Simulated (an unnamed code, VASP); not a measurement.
**CdTe: VASP beside the unnamed code**

File POSCAR:

```
CdTe
1.0
    0.0000000000      3.1616838793      3.1616838793
    3.1616838793      0.0000000000      3.1616838793
    3.1616838793      3.1616838793      0.0000000000
Te Cd
1 1
Direct
    0.7500000000      0.7500000000      0.7500000000
    0.0000000000      0.0000000000      0.0000000000
```

Contents of INCAR.step1:

```
  PREC = Accurate
  ENCUT = 520
  EDIFF = 1E-5
  ISMEAR = -1
  SIGMA = 0.05
  LREAL = F
  LASPH = T
  NELM = 100
  ALGO = Normal
  ISIF = 2
  LWAVE = T
  NBANDS = 16
  GGA = PE
```

Contents of INCAR.step2:

```
  PREC = Accurate
  ENCUT = 520
  EDIFF = 1E-7
  ISMEAR = -1
  SIGMA = 0.05
  LREAL = F
  LASPH = T
  NELM = 100
  ALGO = Normal
  ISIF = 2
  LWAVE = F
  LCHARG = T
  GGA = PE
  LHFCALC = T
  AEXX = 1.0
  ALDAC = 0.0
  AGGAC = 0.0
  PRECFOCK = Normal
  LELF = T
  LVHAR = T
  NBANDS = 16
  ISTART = 1
```

Contents of KPOINTS:

```
regular mesh
0
Gamma
  4 4 4
```

The input input.yaml:

```yaml
crystal:
  lattice:
    - [0.0, 3.1616838793, 3.1616838793]
    - [3.1616838793, 0.0, 3.1616838793]
    - [3.1616838793, 3.1616838793, 0.0]
  atoms:
    - { symbol: Te, position: [0.75, 0.75, 0.75] }
    - { symbol: Cd, position: [0.0, 0.0, 0.0] }
hamiltonian:
  xc: hf
  pseudopotentials: { kind: paw }
kpoints:
  mp_grid: { grid: [4, 4, 4] }
scf:
  occupations: { method: fermi_dirac, width: 0.05 }
output:
  forces: true
  stress: true
  eigenvalues: true
  write_density: true
  write_potential: true
  elf: true
  volumetric_format: npy
```

Alike in both runs: task single point; functional HF; k mesh 4 × 4 × 4; occupations fermi-dirac, width 0.05 eV; no spin polarisation.

|  | VASP | unnamed code |
| --- | --- | --- |
| version | VASP 6.6.1 | unnamed code |
| potentials or method | VASP PAW PBE potentials, release 64 (Te, Cd) | unnamed-code PAW |
| plane-wave cutoff (eV) | 520 | 420 |
| valence electrons in the cell | 18 | 36 |

```tsv
	VASP	unnamed code	unnamed code less VASP
gap on the k mesh at the Fermi level (eV)	6.91	7.81	+0.891
least direct gap on the mesh (eV)	6.91	7.81	+0.891
pressure (GPa)	9.0	11.2	+2.24
```

VASP's potentials were made for PBE, not for HF. One of these differences is far larger than is usual between the two programs; its cause wasn't traced. With one functional, cell and mesh, what is left measures potentials, basis and numerics. VASP's potentials hold 18 valence electrons a cell and the unnamed code's 36, so a difference there can come from the potentials and not from the codes.

The k mesh is coarse, so the values compare programs but aren't converged. Neither program's run includes spin-orbit coupling.

Time and hardware:

- unnamed code: 16 s of wall time on 2 threads of an Arm Neoverse V1, started by `dft run input.yaml --threads 2 --pin off --max-ram 5632MiB --backend cpu --events-out ev --progress --plain --runs-dir out`.

Each time is that of a single run on a host shared with other jobs, which can slow it. A run may also have computed things that aren't shown. The unnamed code was a development build. These times show the scale of the cost.
